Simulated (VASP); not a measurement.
# Rh (P6_3/mmc) in VASP: notebook

Rh is run at these levels: LDA; tasks: single point.

Everything below comes from runs of VASP 6.6.1. Logs are shortened: lines on timing, memory, paths and dates and some standing lists are left out, and cuts for length are marked.

## Step 1: The cell of the first run

It takes space group P6_3/mmc (No. 194, hexagonal). Conventional cell: a = 2.616 Å, b = 2.616 Å, c = 4.212 Å, α = 90.00°, β = 90.00°, γ = 120.00°. Rh (site symmetry -6m2) has 12 Rh at 2.59 to 2.62 Å within 3.4 Å.

This isn't the form of Rh at room conditions, which is fcc.

## Step 2: Single point, LDA, collinear spin, ferromagnetic start (12.48 Å³/atom)

Input file INCAR:

```
PREC = Accurate
ENCUT = 520
EDIFF = 1E-6
ISMEAR = 0
SIGMA = 0.15
LREAL = False
LASPH = True
NELM = 150
ALGO = Fast
ISIF = 2
LWAVE = False
LCHARG = True
ISPIN = 2
MAGMOM = 0.25 0.25
LORBIT = 11
NUPDOWN = 0.5
LMAXMIX = 4
GGA = CA
LELF = True
LVHAR = True
NBANDS = 26
```

Input file KPOINTS:

```
regular mesh
0
Gamma
  21 21 12
```

Input file POSCAR:

```
Rh
1.0
    2.6157318906      0.0000000000      0.0000000000
   -1.3078659453      2.2652902668      0.0000000000
    0.0000000000      0.0000000000      4.2117044800
Rh
2
Direct
    0.6666666667      0.3333333333      0.7500000000
    0.3333333333      0.6666666667      0.2500000000
```

Potentials or basis: VASP PAW LDA potentials, release 64 (Rh_pv).

Launch:

```
> cat potpaw_LDA.64/Rh_pv/POTCAR > POTCAR
> mpirun -np 1 vasp_std > vasp.out
```

OUTCAR:

```text
PREC = Accurate
   ENCUT = 520
   EDIFF = 1E-6
   ISMEAR = 0
   LREAL = False
   LASPH = True
   NELM = 150
   ISIF = 2
   ISPIN = 2
   LORBIT = 11
   NUPDOWN = 0.5
   GGA = CA

 ion  position               nearest neighbor table
   1  0.667  0.333  0.750-   2 2.59   2 2.59   2 2.59   2 2.59   2 2.59   2 2.59
   2  0.333  0.667  0.250-   1 2.59   1 2.59   1 2.59   1 2.59   1 2.59   1 2.59

  LATTYP: Found a hexagonal cell.
 ALAT       =     2.6157318906
 C/A-ratio  =     1.6101437977

  Lattice vectors:

 A1 = (   2.6157318906,   0.0000000000,   0.0000000000)
 A2 = (  -1.3078659453,   2.2652902668,   0.0000000000)
 A3 = (   0.0000000000,   0.0000000000,   4.2117044800)

Analysis of symmetry for initial positions (statically):
=====================================================================
 Subroutine PRICEL returns:
 Original cell was already a primitive cell.

 Routine SETGRP: Setting up the symmetry group for a
 hexagonal supercell.

 Subroutine GETGRP returns: Found 24 space group operations
 (whereof 12 operations were pure point group operations)
 out of a pool of 24 trial point group operations.

The static configuration has the point symmetry D_3d.
 The point group associated with its full space group is D_6h.

Analysis of symmetry for dynamics (positions and initial velocities):
=====================================================================
 Subroutine PRICEL returns:
 Original cell was already a primitive cell.

 Routine SETGRP: Setting up the symmetry group for a
 hexagonal supercell.

 Subroutine GETGRP returns: Found 24 space group operations
 (whereof 12 operations were pure point group operations)
 out of a pool of 24 trial point group operations.

The dynamic configuration has the point symmetry D_3d.
 The point group associated with its full space group is D_6h.

Analysis of structural, dynamic, and magnetic symmetry:
=====================================================================
 Subroutine PRICEL returns:
 Original cell was already a primitive cell.

 Routine SETGRP: Setting up the symmetry group for a
 hexagonal supercell.

 Subroutine GETGRP returns: Found 24 space group operations
 (whereof 12 operations were pure point group operations)
 out of a pool of 24 trial point group operations.

The overall configuration has the point symmetry D_3d.
 The point group associated with its full space group is D_6h.

 Subroutine INISYM returns: Found 24 space group operations
 (whereof 12 operations are pure point group operations),
 and found     1 'primitive' translations

----------------------------------------------------------------------------------------

                                     Primitive cell

  volume of cell :      24.9560

  direct lattice vectors                    reciprocal lattice vectors
     2.615731891  0.000000000  0.000000000     0.382302178  0.220722266  0.000000000
    -1.307865945  2.265290267  0.000000000     0.000000000  0.441444531  0.000000000
     0.000000000  0.000000000  4.211704480     0.000000000  0.000000000  0.237433563

  length of vectors
     2.615731891  2.615731891  4.211704480     0.441444531  0.441444531  0.237433563

  position of ions in fractional coordinates (direct lattice)
     0.666666667  0.333333333  0.750000000
     0.333333333  0.666666667  0.250000000

  ion indices of the primitive-cell ions
   primitive index   ion index
                 1           1
                 2           2

----------------------------------------------------------------------------------------

 KPOINTS: regular mesh

Automatic generation of k-mesh.
 Grid dimensions read from file:
 generate k-points for:   21   21   12

 Generating k-lattice:

  Cartesian coordinates                     Fractional coordinates (reciprocal lattice)
     0.018204866  0.010510584  0.000000000     0.047619048  0.000000000  0.000000000
     0.000000000  0.021021168  0.000000000     0.000000000  0.047619048  0.000000000
     0.000000000  0.000000000  0.019786130     0.000000000  0.000000000  0.083333333

  Length of vectors
     0.021021168  0.021021168  0.019786130

  Shift w.r.t. Gamma in fractional coordinates (k-lattice)
     0.000000000  0.000000000  0.000000000

 Subroutine IBZKPT returns following result:
 ===========================================

 Found    336 irreducible k-points:

 Following reciprocal coordinates:
            Coordinates               Weight
  0.000000  0.000000  0.000000      1.000000
  0.047619  0.000000  0.000000      6.000000
  0.095238  0.000000  0.000000      6.000000
  0.142857  0.000000  0.000000      6.000000
  0.190476  0.000000  0.000000      6.000000
  0.238095  0.000000  0.000000      6.000000
[... 16 lines left out ...]
  0.142857  0.095238  0.000000     12.000000
  0.190476  0.095238  0.000000     12.000000
 [... further k-points ...]
   k-points           NKPTS =    336   k-points in BZ     NKDIM =    336   number of bands    NBANDS=     26
   number of dos      NEDOS =    301   number of ions     NIONS =      2
   total plane-waves  NPLWV =  12800
   dimension x,y,z NGX =    20 NGY =   20 NGZ =   32
   dimension x,y,z NGXF=    40 NGYF=   40 NGZF=   64
   ions per type =               2
   NGX,Y,Z   is equivalent  to a cutoff of  12.71, 12.71, 12.63 a.u.
   NGXF,Y,Z  is equivalent  to a cutoff of  25.42, 25.42, 25.26 a.u.
 SYSTEM =  unknown system
   PREC   = accura    normal or accurate (medium, high low for compatibility)
   ISTART =      0    job   : 0-new  1-cont  2-samecut
   ICHARG =      2    charge: 1-file 2-atom 10-const
   ISPIN  =      2    spin polarized calculation?
   LNONCOLLINEAR =      F non collinear calculations
   LSORBIT =      F    spin-orbit coupling
   LASPH  =      T    aspherical Exc in radial PAW
   ENCUT  =  520.0 eV  38.22 Ry    6.18 a.u.   4.86  4.86  7.83*2*pi/ulx,y,z
   NELM   =    150;   NELMIN=  2; NELMDL= -5     # of ELM steps
   EDIFF  = 0.1E-05   stopping-criterion for ELM
   LREAL  =      F    real-space projection
   EDIFFG = 0.1E-04   stopping-criterion for IOM
   NSW    =      0    number of steps for IOM
   IBRION =     -1    ionic relax: 0-MD 1-quasi-New 2-CG
   NFREE  =      0    steps in history (QN), initial steepest desc. (CG)
   ISIF   =      2    stress and relaxation
   ISYM   =      2    0-nonsym 1-usesym 2-fastsym
   POTIM  = 0.5000    time-step for ionic-motion
   TEBEG  =    0.0;   TEEND  =   0.0 temperature during run
   PSTRESS=    0.0 pullay stress
   NELECT =      30.0000    total number of electrons
   NUPDOWN=       0.5000    fix difference up-down
   EMIN   =  10.00;   EMAX   =-10.00  energy-range for DOS
   EFERMI =   0.00;   METHOD = LEGACY
   ISMEAR =     0;   SIGMA  =   0.15  broadening in eV -4-tet -1-fermi 0-gaus
   EFERMI_NEDOS =   21; number of points for ismear=-14 and -15
   IALGO  =     68    algorithm
   IMIX   =      4    mixing-type and parameters
     AMIX     =   0.40;   BMIX     =  1.00
     AMIX_MAG =   1.60;   BMIX_MAG =  1.00
  volume/ion in A,a.u.               =      12.48        84.21
  Fermi-wavevector in a.u.,A,eV,Ry     =   1.740699  3.289443 41.226085  3.030032
  Thomas-Fermi vector in A             =   2.813298
   LORBIT       =     11    0 simple, 1 ext, 2 COOP (PROOUT), +10 PAW based schemes
   GGA     = CA    functional components
   LHFCALC =     F    Hartree Fock is set to
   AEXX    =    0.0000 exact exchange contribution
   IVDW    =     0    specifies the selected vdW correction
   LEPSILON=     F    determine dielectric tensor
   LRPA    =     F    only Hartree local field effects (RPA)
 spin polarized calculation
 RMM-DIIS sequential band-by-band and
 Gauss-broadening in eV      SIGMA  =   0.15
  energy-cutoff  :      520.00
  volume of cell :       24.96
 maximum number of plane-waves:       699
 NGX is ok and might be reduce to    20

 number of electron      29.9999997 magnetization       0.5000000

 Free energy of the ion-electron system (eV)
  ---------------------------------------------------
  ext. energy  EPLUGINS =         0.00000000
  ---------------------------------------------------
  free energy    TOTEN  =       -17.15893823 eV

  energy without entropy =      -17.12656656  energy(sigma->0) =      -17.14275239

 E-fermi :  13.6071     XC(G=0): -14.9754

 val. band max:       13.8097631440   @ k =   0.2857   0.1429   0.4167
 cond. band min:      13.6091685479   @ k =   0.3810   0.1905   0.1667
 fundamental gap:     -0.2005945961
 Fermi energy:        13.8097754568

 spin component 1

 k-point     1 :       0.0000    0.0000    0.0000
  band No.  band energies     occupation
      1     -33.8744      1.00000
      2     -32.9470      1.00000
      3     -32.9470      1.00000
      4     -32.8035      1.00000
      5     -32.7950      1.00000
      6     -32.7950      1.00000
[... 18 lines left out ...]
     25      37.5356      0.00000
     26      37.8712      0.00000
[... 644 lines left out ...]
      4     -33.0460      1.00000
      5     -32.8926      1.00000
      6     -32.8829      1.00000
[... 18 lines left out ...]
     25      34.6649      0.00000
     26      36.2677      0.00000

 [... further k-points ...]

 spin component 2

 k-point     1 :       0.0000    0.0000    0.0000
  band No.  band energies     occupation
      1     -33.6914      1.00000
      2     -32.7661      1.00000
      3     -32.7661      1.00000
      4     -32.6155      1.00000
      5     -32.6135      1.00000
      6     -32.6135      1.00000
[... 18 lines left out ...]
     25      37.6797      0.00000
     26      37.8783      0.00000
[... 644 lines left out ...]
      4     -32.8656      1.00000
      5     -32.7050      1.00000
      6     -32.7018      1.00000
[... 18 lines left out ...]
     25      34.7325      0.00000
     26      36.3495      0.00000

 [... further k-points ...]

------------------------ aborting loop because EDIFF is reached ----------------------------------------

  FORCE on cell =-STRESS in cart. coord.  units (eV):
  Direction    XX          YY          ZZ          XY          YZ          ZX
  --------------------------------------------------------------------------------------
  -------------------------------------------------------------------------------------
  Total        3.7294635      3.7294635      3.9279809      0.0000000      0.0000000      0.0000000
  in kB      239.4318747    239.4318747    252.1767067      0.0000000      0.0000000      0.0000000
  external PRESSURE =     243.6801520 kB  Pullay stress =       0.0000000 kB

 VOLUME and BASIS-vectors are now :
 -----------------------------------------------------------------------------
  energy-cutoff  :      520.00
  volume of cell :       24.96
      direct lattice vectors                 reciprocal lattice vectors
     2.615731891  0.000000000  0.000000000     0.382302178  0.220722266  0.000000000
    -1.307865945  2.265290267  0.000000000     0.000000000  0.441444531  0.000000000
     0.000000000  0.000000000  4.211704480     0.000000000  0.000000000  0.237433563

 POSITION                                       TOTAL-FORCE (eV/Angst)
 -----------------------------------------------------------------------------------
      1.30787      0.75510      3.15878        -0.000000      0.000000      0.000000
     -0.00000      1.51019      1.05293         0.000000     -0.000000      0.000000
 -----------------------------------------------------------------------------------
    total drift:                               -0.000000      0.000000     -0.000000

  FREE ENERGIE OF THE ION-ELECTRON SYSTEM (eV)
  ---------------------------------------------------
  free  energy   TOTEN  =       -17.1589382255 eV

  energy  without entropy=      -17.1265665556  energy(sigma->0) =      -17.14275239

 total charge

# of ion       s       p       d       tot
------------------------------------------
    1        0.455   6.373   7.161  13.990
    2        0.455   6.373   7.161  13.990
--------------------------------------------------
tot          0.911  12.746  14.323  27.980

 magnetization (x)

# of ion       s       p       d       tot
------------------------------------------
    1        0.000   0.001   0.243   0.245
    2        0.000   0.001   0.243   0.245
--------------------------------------------------
tot          0.001   0.002   0.486   0.490
```

Wall time 4.8 min (1 thread of Intel Xeon 8259CL, shared host); peak memory 0.36 GiB.

What came out:

* Free energy: -17.1589 eV
* Pressure: 24.4 GPa
* Net moment: 0.50 μB per cell
* Site moments: Rh +0.24 μB
* Valence electrons inside the program's atomic spheres: Rh 13.99

Caveat: the cell stands under pressure; the total moment is fixed, so each spin has its own Fermi level and the state may be an excited one.

## Step 3: Single point, LDA, collinear spin, ferromagnetic start (11.68 Å³/atom)

This run uses another cell than the first one, of 11.68 Å³/atom.

Input file INCAR:

```
  PREC = Accurate
  ENCUT = 520
  EDIFF = 1E-6
  ISMEAR = 0
  SIGMA = 0.15
  LREAL = F
  LASPH = T
  NELM = 150
  ALGO = Fast
  ISIF = 2
  LWAVE = F
  LCHARG = F
  ISPIN = 2
  MAGMOM = 0.75 0.75
  LORBIT = 11
  NUPDOWN = 1.5
  LMAXMIX = 4
  NBANDS = 26
```

KPOINTS is that of step 2.

Input file POSCAR:

```
Rh
1.0
    2.5588111912      0.0000000000      0.0000000000
   -1.2794055956      2.2159954951      0.0000000000
    0.0000000000      0.0000000000      4.1200539690
Rh
2
Direct
    0.6666666667      0.3333333333      0.7500000000
    0.3333333333      0.6666666667      0.2500000000
```

Potentials or basis: VASP PAW LDA potentials, release 64 (Rh_pv).

Launch:

```
> cat potpaw_LDA.64/Rh_pv/POTCAR > POTCAR
> mpirun -np 1 vasp_std > vasp.out
```

Run time: 7.6 min. Hardware: 1 thread of AMD EPYC (Zen 3), shared host; peak memory 0.32 GiB.

It converged, with:

* Free energy: -16.5161 eV
* Pressure: 62.2 GPa
* Net moment: 1.50 μB per cell
* Site moments: Rh +0.73 μB
* Valence electrons inside the program's atomic spheres: Rh 14.16

Stress tensor (GPa, compression positive):
```
61.40  0.00  0.00
 0.00 61.40  0.00
 0.00  0.00 63.73
```

Caveat: the cell stands under pressure; the total moment is fixed, so each spin has its own Fermi level and the state may be an excited one.
